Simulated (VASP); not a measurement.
A run of VASP 6.6.1 is set up as follows.

The input INCAR:

```
SYSTEM = HfS2
PREC = Accurate
ENCUT = 400
EDIFF = 1E-6
ISMEAR = 0
SIGMA = 0.05
LREAL = .FALSE.
LASPH = .TRUE.
NELM = 120
ALGO = Normal
ISIF = 2
LWAVE = .FALSE.
LCHARG = .FALSE.
LDIPOL = .TRUE.
IDIPOL = 3
DIPOL = 0.5 0.5 0.255
GGA = PE
IVDW = 12
NBANDS = 18
GGA_COMPAT = .FALSE.
NELMDL = -8
```

File KPOINTS:

```
Automatic mesh
0
G
  9 9 1
  0 0 0
```

Contents of POSCAR:

```
HfS2
1.0
    3.6184393595      0.0000000000      0.0000000000
   -1.8092196798      3.1336604074      0.0000000000
    0.0000000000      0.0000000000     23.3221820864
Hf S
1 2
Direct
    0.0000000000      0.0000000000      0.2553597043
    0.3333333333      0.6666666667      0.3177700532
    0.6666666667      0.3333333333      0.1929493554
```

Potentials or basis: VASP PAW PBE potentials, release 64 (Hf_pv, S).

Launch:

```console
$ cat potpaw_PBE.64/Hf_pv/POTCAR potpaw_PBE.64/S/POTCAR > POTCAR
$ mpirun -np 1 vasp_std > vasp.out
```

(1) Predict the band gap on the k mesh.

(2) Predict the dispersion energy per atom.

(3) Predict the largest force.

Answers

(1) 1.25 eV (least direct gap 2.08 eV).

(2) -0.229 eV.

(3) 0.067 eV/Å.

Caveat: spin-orbit coupling is left out, which moves the levels of the heavy elements.

The PBE+D3(BJ) single point behind this (3 atoms in its input) took 59 s (wall time) on one MPI rank of Intel Xeon 8481C. The host was shared with other jobs.
